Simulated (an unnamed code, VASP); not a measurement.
Given: the input of a run of the unnamed code on La3Hf.

Contents of input.yaml:

```yaml
crystal:
  lattice:
    - [5.0112710334, 0.0, 0.0]
    - [0.0, 5.0112710334, 0.0]
    - [0.0, 0.0, 5.0112710334]
  atoms:
    - { symbol: Hf, position: [0.0, 0.0, 0.0] }
    - { symbol: La, position: [0.5, 0.5, 0.0] }
    - { symbol: La, position: [0.5, 0.0, 0.5] }
    - { symbol: La, position: [0.0, 0.5, 0.5] }
hamiltonian:
  xc: pbe
  pseudopotentials: { kind: paw }
kpoints:
  mp_grid: { grid: [5, 5, 5] }
scf:
  occupations: { method: fermi_dirac, width: 0.05 }
output:
  forces: true
  stress: true
  eigenvalues: true
```

Potentials or basis: unnamed-code PAW.

The run is started by

```sh
$ dft run input.yaml --threads 2 --pin off --max-ram 5120MiB --backend cpu --events-out ev --progress --plain --runs-dir out
```

Translate it to VASP 6.6.1. Potentials there: VASP PAW PBE potentials, release 64 (Hf_pv, La).

As run (the cutoff follows the program's own potentials):

File INCAR:

```
PREC     = Accurate       # precision mode
ENCUT    = 520            # plane-wave cutoff, eV
EDIFF    = 1E-6           # SCF threshold, eV
ISMEAR   = -1             # smearing method
SIGMA    = 0.05           # smearing width, eV
LREAL    = False          # projectors in reciprocal space
LASPH    = True           # aspherical terms in the spheres
NELM     = 60             # most SCF steps
ALGO     = Normal         # electronic algorithm
ISIF     = 2              # what is computed and relaxed
LWAVE    = False          # write WAVECAR
LCHARG   = False          # write CHGCAR
GGA      = PE             # functional
NBANDS   = 30             # bands
```

File KPOINTS:

```
Automatic mesh
0
Gamma
  5 5 5
```

The input POSCAR:

```
La3Hf
1.0
    5.0112710334      0.0000000000      0.0000000000
    0.0000000000      5.0112710334      0.0000000000
    0.0000000000      0.0000000000      5.0112710334
Hf La
1 3
Direct
    0.0000000000      0.0000000000      0.0000000000
    0.5000000000      0.5000000000      0.0000000000
    0.5000000000      0.0000000000      0.5000000000
    0.0000000000      0.5000000000      0.5000000000
```

Potentials or basis: VASP PAW PBE potentials, release 64 (Hf_pv, La).

The run is started by

```sh
$ cat potpaw_PBE.64/Hf_pv/POTCAR potpaw_PBE.64/La/POTCAR > POTCAR
$ mpirun -np 1 vasp_std > vasp.out
```

Both were run:

|  | VASP | unnamed code | unnamed code less VASP |
| --- | --- | --- | --- |
| gap on the k mesh at the Fermi level (eV) | none | none | - |
| pressure (GPa) | 0.8 | 0.8 | +0.01 |

A gap of «none» marks a metal or a gap that the smearing closes. VASP's potentials hold 43 valence electrons a cell and the unnamed code's 59, so a difference there can come from the potentials and not from the codes.

Neither program's run includes spin-orbit coupling.

How long it took:

|  | unnamed code | VASP |
| --- | --- | --- |
| wall time | 2.1 s | not given |
| run on | 2 threads | 1 core |
| processor | Arm Neoverse V1 | Intel Xeon Platinum 8259CL (Skylake/Cascade Lake) |
| launch command | `dft run input.yaml --threads 2 --pin off --max-ram 5120MiB --backend cpu --events-out ev --progress --plain --runs-dir out` | `mpirun -np 1 vasp_std > vasp.out` |

Each run was timed once on a host shared with other jobs, which can slow it. A time includes anything else that the run computed. The unnamed code was a development build.
